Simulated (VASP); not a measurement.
# Sb in VASP: single point with PBE

Aim: the single point of Sb with PBE.

Program: VASP 6.6.1. These are calculated values, not measurements. Logs are shortened: lines on timing, memory, paths and dates and some standing lists are left out, and cuts for length are marked.

## 1. The cell of the first run

The typed cell holds 2 atoms: a = 3.282 Å, b = 3.282 Å, c = 6.250 Å, α = 90.08°, β = 90.08°, γ = 59.97°.

This isn't the form of Sb at room conditions, which is rhombohedral.

## 2. Single point, PBE

INCAR reads:

```
ALGO = Normal
EDIFF = 1E-6
ENCUT = 520
GGA = PE
ISIF = 2
ISMEAR = 0
LASPH = T
LCHARG = F
LREAL = F
LWAVE = F
NBANDS = 12
NELM = 80
PREC = Accurate
SIGMA = 0.1
```

KPOINTS reads:

```
k-points
0
Gamma
  20 20 10
```

POSCAR reads:

```
Sb
1.0
    2.7756991099     -1.6402227952      0.6128889423
    2.7756991099      1.6402227952      0.6128889423
   -1.3574588380      0.0000000000      6.1004559261
Sb
2
Direct
    0.9999842557      0.0000157443      0.2500000000
    0.0000157443      0.9999842557      0.7500000000
```

Potentials or basis: VASP PAW PBE potentials, release 64 (Sb).

Started as:

```sh
cat potpaw_PBE.64/Sb/POTCAR > POTCAR
mpirun -np 1 vasp_std > vasp.out
```

OUTCAR:

```text
EDIFF = 1E-6
   ENCUT = 520
   GGA = PE
   ISIF = 2
   ISMEAR = 0
   LASPH = T
   LREAL = F
   NELM = 80
   PREC = Accurate

 ion  position               nearest neighbor table
   1  1.000  0.000  0.250-   2 3.12   2 3.12
   2  0.000  1.000  0.750-   1 3.12   1 3.12

  LATTYP: Found a base centered monoclinic cell.
 ALAT       =     5.6851168517
 B/A-ratio  =     0.5770234238
 C/A-ratio  =     1.0993020397
 COS(beta)  =    -0.0016321569

  Lattice vectors:

 A1 = (   2.7756991099,  -1.6402227952,   0.6128889423)
 A2 = (   2.7756991099,   1.6402227952,   0.6128889423)
 A3 = (  -1.3574588380,   0.0000000000,   6.1004559261)

Analysis of symmetry for initial positions (statically):
=====================================================================
 Subroutine PRICEL returns:
 Original cell was already a primitive cell.

 Routine SETGRP: Setting up the symmetry group for a
 base centered monoclinic supercell.

 Subroutine GETGRP returns: Found  4 space group operations
 (whereof  2 operations were pure point group operations)
 out of a pool of  4 trial point group operations.

The static configuration has the point symmetry S_2 .
 The point group associated with its full space group is C_2h.

Analysis of symmetry for dynamics (positions and initial velocities):
=====================================================================
 Subroutine PRICEL returns:
 Original cell was already a primitive cell.

 Routine SETGRP: Setting up the symmetry group for a
 base centered monoclinic supercell.

 Subroutine GETGRP returns: Found  4 space group operations
 (whereof  2 operations were pure point group operations)
 out of a pool of  4 trial point group operations.

The dynamic configuration has the point symmetry S_2 .
 The point group associated with its full space group is C_2h.

 Subroutine INISYM returns: Found  4 space group operations
 (whereof  2 operations are pure point group operations),
 and found     1 'primitive' translations

----------------------------------------------------------------------------------------

                                     Primitive cell

  volume of cell :      58.2771

  direct lattice vectors                    reciprocal lattice vectors
     2.775699110 -1.640222795  0.612888942     0.171698716 -0.304836637  0.038205987
     2.775699110  1.640222795  0.612888942     0.171698716  0.304836637  0.038205987
    -1.357458838  0.000000000  6.100455926    -0.034499797  0.000000000  0.156245362

  length of vectors
     3.281839305  3.281839305  6.249660551     0.351945339  0.351945339  0.160008903

  position of ions in fractional coordinates (direct lattice)
     0.999984256  0.000015744  0.250000000
     0.000015744  0.999984256  0.750000000

  ion indices of the primitive-cell ions
   primitive index   ion index
                 1           1
                 2           2

----------------------------------------------------------------------------------------

 KPOINTS: k-points

Automatic generation of k-mesh.
 Grid dimensions read from file:
 generate k-points for:   20   20   10

 Generating k-lattice:

  Cartesian coordinates                     Fractional coordinates (reciprocal lattice)
     0.008584936 -0.015241832  0.001910299     0.050000000  0.000000000  0.000000000
     0.008584936  0.015241832  0.001910299     0.000000000  0.050000000  0.000000000
    -0.003449980  0.000000000  0.015624536     0.000000000  0.000000000  0.100000000

  Length of vectors
     0.017597267  0.017597267  0.016000890

  Shift w.r.t. Gamma in fractional coordinates (k-lattice)
     0.000000000  0.000000000  0.000000000

 Subroutine IBZKPT returns following result:
 ===========================================

 Found   1062 irreducible k-points:

 Following reciprocal coordinates:
            Coordinates               Weight
  0.000000  0.000000  0.000000      1.000000
  0.050000 -0.000000 -0.000000      4.000000
  0.100000 -0.000000 -0.000000      4.000000
  0.150000 -0.000000 -0.000000      4.000000
  0.200000 -0.000000 -0.000000      4.000000
  0.250000 -0.000000 -0.000000      4.000000
[... 16 lines left out ...]
 -0.400000  0.050000  0.000000      4.000000
 -0.350000  0.050000  0.000000      4.000000
 [... further k-points ...]
   k-points           NKPTS =   1062   k-points in BZ     NKDIM =   1062   number of bands    NBANDS=     12
   number of dos      NEDOS =    301   number of ions     NIONS =      2
   total plane-waves  NPLWV =  27648
   dimension x,y,z NGX =    24 NGY =   24 NGZ =   48
   dimension x,y,z NGXF=    48 NGYF=   48 NGZF=   96
   ions per type =               2
   NGX,Y,Z   is equivalent  to a cutoff of  12.16, 12.16, 12.77 a.u.
   NGXF,Y,Z  is equivalent  to a cutoff of  24.32, 24.32, 25.54 a.u.
 SYSTEM =  unknown system
   PREC   = accura    normal or accurate (medium, high low for compatibility)
   ISTART =      0    job   : 0-new  1-cont  2-samecut
   ICHARG =      2    charge: 1-file 2-atom 10-const
   ISPIN  =      1    spin polarized calculation?
   LNONCOLLINEAR =      F non collinear calculations
   LSORBIT =      F    spin-orbit coupling
   LASPH  =      T    aspherical Exc in radial PAW
   ENCUT  =  520.0 eV  38.22 Ry    6.18 a.u.   6.10  6.10 11.62*2*pi/ulx,y,z
   NELM   =     80;   NELMIN=  2; NELMDL= -5     # of ELM steps
   EDIFF  = 0.1E-05   stopping-criterion for ELM
   LREAL  =      F    real-space projection
   EDIFFG = 0.1E-04   stopping-criterion for IOM
   NSW    =      0    number of steps for IOM
   IBRION =     -1    ionic relax: 0-MD 1-quasi-New 2-CG
   NFREE  =      0    steps in history (QN), initial steepest desc. (CG)
   ISIF   =      2    stress and relaxation
   ISYM   =      2    0-nonsym 1-usesym 2-fastsym
   POTIM  = 0.5000    time-step for ionic-motion
   TEBEG  =    0.0;   TEEND  =   0.0 temperature during run
   PSTRESS=    0.0 pullay stress
   NELECT =      10.0000    total number of electrons
   NUPDOWN=      -1.0000    fix difference up-down
   EMIN   =  10.00;   EMAX   =-10.00  energy-range for DOS
   EFERMI =   0.00;   METHOD = LEGACY
   ISMEAR =     0;   SIGMA  =   0.10  broadening in eV -4-tet -1-fermi 0-gaus
   EFERMI_NEDOS =   21; number of points for ismear=-14 and -15
   IALGO  =     38    algorithm
   IMIX   =      4    mixing-type and parameters
     AMIX     =   0.40;   BMIX     =  1.00
     AMIX_MAG =   1.60;   BMIX_MAG =  1.00
  volume/ion in A,a.u.               =      29.14       196.64
  Fermi-wavevector in a.u.,A,eV,Ry     =   0.909722  1.719126 11.260107  0.827595
  Thomas-Fermi vector in A             =   2.033800
   LORBIT       =      0    0 simple, 1 ext, 2 COOP (PROOUT), +10 PAW based schemes
   GGA     = PE    functional components
   LHFCALC =     F    Hartree Fock is set to
   AEXX    =    0.0000 exact exchange contribution
   IVDW    =     0    specifies the selected vdW correction
   LEPSILON=     F    determine dielectric tensor
   LRPA    =     F    only Hartree local field effects (RPA)
 non-spin polarized calculation
 Gauss-broadening in eV      SIGMA  =   0.10
  energy-cutoff  :      520.00
  volume of cell :       58.28
 maximum number of plane-waves:      1602
   NGX = 13   NGY = 13   NGZ = 23

 number of electron      10.0000002 magnetization

 Free energy of the ion-electron system (eV)
  ---------------------------------------------------
  ext. energy  EPLUGINS =         0.00000000
  ---------------------------------------------------
  free energy    TOTEN  =        -7.98655434 eV

  energy without entropy =       -7.98180446  energy(sigma->0) =       -7.98417940

 E-fermi :   7.5021     XC(G=0):  -9.8008

 val. band max:        7.4888677095   @ k =  -0.4500   0.3500   0.2000
 cond. band min:       7.5088373730   @ k =  -0.2000   0.4000   0.4000
 fundamental gap:      0.0199696635
 Fermi energy:         7.5020717226

 k-point     1 :       0.0000    0.0000    0.0000
  band No.  band energies     occupation
      1      -4.9927      2.00000
      2      -2.6731      2.00000
      3       1.8332      2.00000
      4      10.4596      0.00000
      5      11.9534      0.00000
      6      11.9610      0.00000
      7      13.8776      0.00000
      8      13.8855      0.00000
      9      14.2331      0.00000
     10      17.1459      0.00000
     11      17.4208      0.00000
     12      17.4324      0.00000

 k-point     2 :       0.0500   -0.0000   -0.0000
  band No.  band energies     occupation
      1      -4.9477      2.00000
      2      -2.6275      2.00000
      3       1.8763      2.00000
      4      10.5042      0.00000
      5      11.4844      0.00000
      6      11.8262      0.00000
      7      13.4931      0.00000
      8      13.7510      0.00000
      9      14.3254      0.00000
     10      16.6877      0.00000
     11      17.4925      0.00000
     12      17.6154      0.00000

 k-point     3 :       0.1000   -0.0000   -0.0000
  band No.  band energies     occupation
      1      -4.8130      2.00000
      2      -2.4906      2.00000
      3       2.0047      2.00000
      4      10.4022      0.00000
      5      10.6371      0.00000
      6      11.4893      0.00000
      7      12.5179      0.00000
      8      13.4140      0.00000
      9      14.4847      0.00000
     10      15.9022      0.00000
     11      17.1049      0.00000
     12      17.9830      0.00000
[... 286 lines left out ...]
 k-point    23 :      -0.4000    0.0500    0.0000
  band No.  band energies     occupation
      1      -2.1081      2.00000
      2       0.3581      2.00000
      3       2.6441      2.00000
      4       4.3148      2.00000
      5       4.6655      2.00000
      6       8.6792      0.00000
      7      10.3324      0.00000
      8      10.6015      0.00000
      9      12.9336      0.00000
     10      13.5366      0.00000
     11      16.0951      0.00000
     12      16.2061      0.00000

 k-point    24 :      -0.3500    0.0500    0.0000
  band No.  band energies     occupation
      1      -2.6122      2.00000
      2      -0.2004      2.00000
      3       3.5130      2.00000
      4       3.9409      2.00000
      5       5.5955      2.00000
      6       8.8769      0.00000
      7      10.8039      0.00000
      8      11.0197      0.00000
      9      12.5786      0.00000
     10      13.6930      0.00000
     11      16.2325      0.00000
     12      16.3896      0.00000

 [... further k-points ...]

------------------------ aborting loop because EDIFF is reached ----------------------------------------

  FORCE on cell =-STRESS in cart. coord.  units (eV):
  Direction    XX          YY          ZZ          XY          YZ          ZX
  --------------------------------------------------------------------------------------
  -------------------------------------------------------------------------------------
  Total       -0.0397483     -0.0284923     -0.0083232      0.0000000      0.0000000      0.0005733
  in kB       -1.0927763     -0.7833209     -0.2288253      0.0000000      0.0000000      0.0157624
  external PRESSURE =      -0.7016408 kB  Pullay stress =       0.0000000 kB

 VOLUME and BASIS-vectors are now :
 -----------------------------------------------------------------------------
  energy-cutoff  :      520.00
  volume of cell :       58.28
      direct lattice vectors                 reciprocal lattice vectors
     2.775699110 -1.640222795  0.612888942     0.171698716 -0.304836637  0.038205987
     2.775699110  1.640222795  0.612888942     0.171698716  0.304836637  0.038205987
    -1.357458838  0.000000000  6.100455926    -0.034499797  0.000000000  0.156245362

 POSITION                                       TOTAL-FORCE (eV/Angst)
 -----------------------------------------------------------------------------------
      2.43633     -1.64017      2.13800         0.000000     -0.000027      0.000000
      1.75760      1.64017      5.18823        -0.000000      0.000027     -0.000000
 -----------------------------------------------------------------------------------
    total drift:                                0.000000      0.000000     -0.000000

  FREE ENERGIE OF THE ION-ELECTRON SYSTEM (eV)
  ---------------------------------------------------
  free  energy   TOTEN  =        -7.9865543423 eV

  energy  without entropy=       -7.9818044599  energy(sigma->0) =       -7.98417940
```

It took 3.7 min on 1 thread of Intel Xeon 8481C, shared host; peak memory 0.7 GiB.

What came out:

| Item | Value |
| --- | --- |
| Free energy | -7.9866 eV |
| Pressure | -0.1 GPa |
| Band gap on the k mesh | zero (bands 5 and 6 overlap by 7.94 eV) |

Caveat: spin-orbit coupling is left out, which moves the levels of the heavy elements.
